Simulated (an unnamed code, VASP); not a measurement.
**One calculation of GaN, two programs**

```
Ga N
1.0
     3.18258    0.00000    0.00000
    -1.59129    2.75619    0.00000
     0.00000    0.00000    5.18543
Ga N
2 2
Cartesian
  0.0750 1.8375 5.1812
  1.5163 0.9187 2.5885
  -0.0616 1.8375 1.9487
  1.6529 0.9187 4.5414
```

Change from the starting cell: mode 4 (136.3 1/cm) frozen in, largest displacement +0.075 Å.

Alike in both runs: task single point; functional PBEsol; k mesh 12 × 12 × 6; occupations gaussian, width 0.05 eV; no spin polarisation.

```csv
,VASP,unnamed code
version,VASP 6.6.1,unnamed code
potentials or method,"VASP PAW PBE potentials, release 64 (Ga_d, N)","scalar-relativistic, plane waves, PAW"
plane-wave cutoff (eV),520,420
valence electrons in the cell,36,36
```

```csv
,VASP,unnamed code,unnamed code less VASP
gap on the k mesh at the Fermi level (eV),1.82,1.80,-0.018
least direct gap on the mesh (eV),1.82,1.80,-0.018
pressure (GPa),-0.3,-0.1,+0.19
"traceless stress, the component that is largest in VASP (GPa)",0.16,0.18,+0.016
rms of the force components (eV/Å),0.150,0.150,+0.0001
```

VASP's potentials were made for PBE, not for PBEsol. Atom by atom the forces differ by 0.002 eV/Å (rms over components).

Run times:

|  | VASP | unnamed code |
| --- | --- | --- |
| wall time | not given | 27 s |
| run on | 1 core | 2 threads |
| processor | Intel Xeon 6975P-C (Granite Rapids) | Intel Xeon at 2.7 GHz |
| launch command | `mpirun -np 1 vasp_std > vasp.out` | `dft run input.yaml --threads 2 --pin off --max-ram 5120MiB --backend cpu --events-out ev --progress --plain --runs-dir out` |

Each run was timed once on a shared host, so it is rough. A time includes anything else that the run computed. The unnamed code was a development build. These times show the scale of the cost.
